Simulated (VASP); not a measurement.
# AcSe: single point with PBE

The system is AcSe.

```
CELL_PARAMETERS angstrom
0.00000 3.17804 3.17804
3.17804 0.00000 3.17804
3.17804 3.17804 0.00000
ATOMIC_POSITIONS crystal
Ac 0.50000 0.50000 0.50000
Se 0.00000 0.00000 0.00000
```

```json
{"Program": "VASP 6.6.1", "Task": "single point", "Functional": "PBE", "Potentials or basis": "VASP PAW PBE potentials, release 64 (Ac, Se)", "Cutoff": "500 eV", "k mesh": "10 × 10 × 10", "Occupations": "gaussian, width 0.05 eV", "Spin": "no spin polarisation"}
```

The pressure is -1.2 GPa and the band gap on the k mesh is zero (an odd number of electrons rules out a gap without spin polarisation).

Levels at points of the mesh, in eV from the Fermi level:
| k point | band 6 | band 7 | band 8 | band 9 | band 10 | band 11 | band 12 | band 13 |
| --- | --- | --- | --- | --- | --- | --- | --- | --- |
| (0.00, 0.00, 0.00) | -3.28 | -3.28 | -3.28 | -0.38 | 0.15 | 0.15 | 0.15 | 1.19 |
| (0.50, 0.00, 0.00) | -5.80 | -4.54 | -4.54 | 1.49 | 2.42 | 2.94 | 2.94 | 3.11 |
| (0.50, 0.50, 0.00) | -3.72 | -3.35 | -3.35 | -1.75 | 2.20 | 2.51 | 3.46 | 3.88 |

It took 48 s on 1 thread of Intel Xeon 8259CL, with other jobs on the host, peak memory 0.25 GiB.

Caveat: spin-orbit coupling is left out, which moves the levels of the heavy elements; an odd number of electrons without spin polarisation forces a metal; a magnetic or distorted state may lie lower.
